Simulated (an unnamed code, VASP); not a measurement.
Two plane-wave programs on Hf3Si2N

INCAR

```
  PREC = Accurate
  ENCUT = 520
  EDIFF = 1E-6
  ISMEAR = 0
  SIGMA = 0.1
  LREAL = F
  LASPH = T
  NELM = 80
  ALGO = Normal
  ISIF = 2
  LWAVE = F
  LCHARG = T
  GGA = PE
  LELF = T
  LVHAR = T
  NBANDS = 30
```

The input KPOINTS:

```
regular mesh
0
Gamma
  6 4 4
```

POSCAR

```
Hf3Si2N
1.0
    3.5437604300      0.0000000000      0.0000000000
    0.0000000000      4.6739018100      0.0000000000
    0.0000000000      0.0000000000      6.6939612400
Hf Si N
3 2 1
Direct
    0.0000000000      0.2618778700      0.5000000000
    0.0000000000      0.7381221300      0.5000000000
    0.5000000000      0.0000000000      0.5000000000
    0.0000000000      0.0000000000      0.1719610400
    0.0000000000      0.0000000000      0.8280389600
    0.5000000000      0.5000000000      0.0000000000
```

Input for the unnamed code:

```yaml
crystal:
  lattice:
    - [3.54376043, 0.0, 0.0]
    - [0.0, 4.67390181, 0.0]
    - [0.0, 0.0, 6.69396124]
  atoms:
    - { symbol: Hf, position: [0.0, 0.26187787, 0.5] }
    - { symbol: Hf, position: [0.0, 0.73812213, 0.5] }
    - { symbol: Hf, position: [0.5, 0.0, 0.5] }
    - { symbol: Si, position: [0.0, 0.0, 0.17196104] }
    - { symbol: Si, position: [0.0, 0.0, 0.82803896] }
    - { symbol: "N", position: [0.5, 0.5, 0.0] }
basis:
  ecutwfc: 420
kpoints:
  mp_grid: { grid: [6, 4, 4] }
hamiltonian:
  xc: pbe
scf:
  occupations: { method: gaussian, width: 0.1 }
  lower_state_search: "off"
output:
  forces: true
  stress: true
  eigenvalues: true
```

Alike in both runs: task single point; functional PBE; k mesh 6 × 4 × 4; occupations gaussian, width 0.1 eV; no spin polarisation.

```csv
,VASP,unnamed code
version,VASP 6.6.1,unnamed code
potentials or method,"VASP PAW PBE potentials, release 64 (Hf_pv, Si, N)","scalar-relativistic, plane waves, PAW"
plane-wave cutoff (eV),520,420
valence electrons in the cell,43,91
```

|  | VASP | unnamed code | unnamed code less VASP |
| --- | --- | --- | --- |
| gap on the k mesh at the Fermi level (eV) | none | none | - |
| rms of the force components (eV/Å) | 2.383 | 2.447 | +0.0645 |

Atom by atom the forces differ by 0.074 eV/Å (rms over components). A gap of «none» marks a metal or a gap that the smearing closes. VASP's potentials hold 43 valence electrons a cell and the unnamed code's 91, so a difference there can come from the potentials and not from the codes.

Neither program's run includes spin-orbit coupling.

Run times:

- unnamed code: 27 s of wall time on 1 thread of an Intel Xeon at 2.5 GHz (Skylake/Cascade Lake), started by `dft run input.yaml --threads 1 --pin off --max-ram 2560MiB --backend cpu --events-out ev --progress --plain --runs-dir out`.

Each time is that of a single run on a host shared with other jobs, which can slow it. A run may also have computed things that aren't shown. The unnamed code was a development build. These times show the scale of the cost.
